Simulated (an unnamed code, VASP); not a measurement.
## One calculation of SiO2, two programs

The input POSCAR:

```
SiO2
1.0
    0.0000000000      2.2641691167      2.2641691167
    2.2641691167      0.0000000000      2.2641691167
    2.2641691167      2.2641691167      0.0000000000
Si O
1 2
Direct
    0.0000000000      0.0000000000      0.0000000000
    0.2500000000      0.2500000000      0.2500000000
    0.7500000000      0.7500000000      0.7500000000
```

Contents of INCAR.step1:

```
SYSTEM = SiO2
PREC = Accurate
ENCUT = 520
EDIFF = 1E-5
ISMEAR = 0
SIGMA = 0.01
LREAL = .False.
LASPH = .True.
NELM = 120
ALGO = Normal
ISIF = 2
LWAVE = .True.
LCHARG = .False.
GGA = PE
NBANDS = 15
GGA_COMPAT = .False.
```

Contents of INCAR.step2:

```
SYSTEM = SiO2
PREC = Accurate
ENCUT = 520
EDIFF = 1E-6
ISMEAR = 0
SIGMA = 0.01
LREAL = .False.
LASPH = .True.
NELM = 120
ALGO = Normal
ISIF = 2
LWAVE = .False.
LCHARG = .False.
GGA = PE
LHFCALC = .True.
AEXX = 1.0
PRECFOCK = Normal
ISTART = 1
NBANDS = 15
ALDAC = 1.0
AGGAC = 1.0
GGA_COMPAT = .False.
```

The input KPOINTS:

```
regular mesh
0
Gamma
  4 4 4
  0 0 0
```

Input for the unnamed code:

```yaml
crystal:
  lattice:
    - [0.0, 2.2641691167, 2.2641691167]
    - [2.2641691167, 0.0, 2.2641691167]
    - [2.2641691167, 2.2641691167, 0.0]
  atoms:
    - { symbol: Si, position: [0.0, 0.0, 0.0] }
    - { symbol: O, position: [0.25, 0.25, 0.25] }
    - { symbol: O, position: [0.75, 0.75, 0.75] }
kpoints:
  mp_grid: { grid: [4, 4, 4] }
hamiltonian:
  xc: { exchange: pbe, correlation: pbe, exx: { coeff: 1.0 } }
scf:
  occupations: { method: fixed }
  n_extra_bands: 4
output:
  forces: true
  stress: true
  eigenvalues: true
```

Alike in both runs: task single point; functional PBE-based global hybrid with a share of 1.0 of exact exchange; k mesh 4 × 4 × 4; no spin polarisation.

|  | VASP | unnamed code |
| --- | --- | --- |
| version | VASP 6.6.1 | unnamed code |
| potentials or method | VASP PAW PBE potentials, release 64 (Si, O) | plane waves |
| plane-wave cutoff (eV) | 520 | 420 |
| occupations | gaussian, width 0.01 eV | fixed |
| valence electrons in the cell | 16 | 16 |

```csv
,VASP,unnamed code,unnamed code less VASP
gap on the k mesh at the Fermi level (eV),11.71,11.67,-0.043
```

VASP's potentials were made for PBE, not for PBE-based global hybrid. The unnamed code's warnings: stress exchange threshold loose, stress scf threshold loose.

The k mesh is coarse, so the values compare programs but aren't converged.

Cost of the runs:

- unnamed code: 22 s of wall time on 4 threads (processor not recorded), started by `dft run input.yaml --threads 4 --pin off --max-ram 3686MiB --backend cpu --events-out ev --progress --plain --runs-dir out`.

Each run was timed once on a host shared with other jobs, which can slow it. A run may also have computed things that aren't shown. The unnamed code was a development build.
